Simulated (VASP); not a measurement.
# MgPH6NO5: single point with PBE

Crystal: MgPH6NO5.

```
Mg H P N O
1.0
     5.66303    0.00000    0.00000
     0.00000    8.97287    0.00000
     0.00000    0.00000    4.81479
Mg H P N O
2 12 2 2 10
Cartesian
  0.0000 8.7835 0.1071
  2.8315 0.1894 2.5145
  0.0000 4.0671 1.5512
  2.8315 4.9058 3.9586
  0.0000 4.0282 4.6330
  2.8315 4.9446 2.2256
  0.8527 5.2411 0.6529
  1.9788 3.7317 3.0603
  4.8103 5.2411 0.6529
  3.6842 3.7317 3.0603
  0.7797 7.2834 2.8657
  2.0518 1.6895 0.4583
  4.8834 7.2834 2.8657
  3.6112 1.6895 0.4583
  0.0000 1.7039 2.8313
  2.8315 7.2690 0.4239
  0.0000 4.6515 0.6712
  2.8315 4.3213 3.0786
  0.0000 1.4399 1.3219
  2.8315 7.5330 3.7293
  0.0000 3.2452 3.0829
  2.8315 5.7277 0.6755
  1.2390 1.0329 3.5307
  1.5925 7.9400 1.1233
  4.4240 1.0329 3.5307
  4.0705 7.9400 1.1233
  0.0000 7.1836 3.4588
  2.8315 1.7893 1.0514
```

```yaml
Program: VASP 6.6.1
Task: single point
Functional: PBE
Potentials_or_basis: VASP PAW PBE potentials, release 64 (Mg, H, P, N, O)
Cutoff: 520 eV
k_mesh: 4 × 4 × 6
Occupations: gaussian, width 0.02 eV
Spin: no spin polarisation
Dipole_correction: no
Further_INCAR_settings: LREAL = Auto; ALGO = Normal; EDIFF = 1e-06; NBANDS = 68
```

```json
{
  "Pressure": "-0.4 GPa",
  "Largest force": "0.100 eV/Å",
  "Band gap on the k mesh": "4.85 eV (least direct gap 4.90 eV)"
}
```

Forces on the atoms (eV/Å):
```
Mg   0.000 -0.003  0.002
Mg   0.000  0.003  0.002
H    0.000  0.005 -0.005
H    0.000 -0.005 -0.005
H    0.000  0.004  0.000
H    0.000 -0.004  0.000
H   -0.010 -0.008 -0.001
H    0.010  0.008 -0.001
H    0.010 -0.008 -0.001
H   -0.010  0.008 -0.001
H    0.095  0.000 -0.032
H   -0.095  0.000 -0.032
H   -0.095  0.000 -0.032
H    0.095  0.000 -0.032
P    0.000  0.010 -0.014
P    0.000 -0.010 -0.014
N    0.000  0.010  0.002
N    0.000 -0.010  0.002
O    0.000 -0.019  0.041
O    0.000  0.019  0.041
O    0.000 -0.051 -0.003
O    0.000  0.051 -0.003
O   -0.016 -0.007 -0.018
O    0.016  0.007 -0.018
O    0.016 -0.007 -0.018
O   -0.016  0.007 -0.018
O    0.000  0.029  0.079
O    0.000 -0.029  0.079
```

Stress tensor (GPa, compression positive):
```
-0.28  0.00  0.00
 0.00 -0.51  0.00
 0.00  0.00 -0.51
```

Levels at points of the mesh, in eV from the valence-band top:
```tsv
k point	band 46	band 47	band 48	band 49	band 50	band 51
(0.00, 0.00, 0.00)	-0.21	-0.09	-0.06	4.85	6.98	7.55
(0.50, 0.00, 0.00)	-0.53	-0.13	-0.13	6.65	6.65	7.88
(0.00, 0.50, 0.00)	-0.17	-0.12	-0.04	5.56	5.80	8.02
(0.50, 0.50, 0.00)	-0.53	-0.11	-0.11	6.97	6.97	7.29
(0.00, 0.00, 0.50)	-0.30	0.00	0.00	6.85	6.85	8.11
(0.50, 0.00, 0.50)	-0.22	-0.06	-0.06	7.49	7.49	7.96
(0.00, 0.50, 0.50)	-0.29	0.00	0.00	7.14	7.14	7.59
(0.50, 0.50, 0.50)	-0.24	-0.06	-0.06	7.33	7.33	8.08
```

Wall time 19 min on 1 thread of Intel Xeon 8481C, with other jobs on the host, peak memory 0.56 GiB.

A k mesh can miss the band edges.
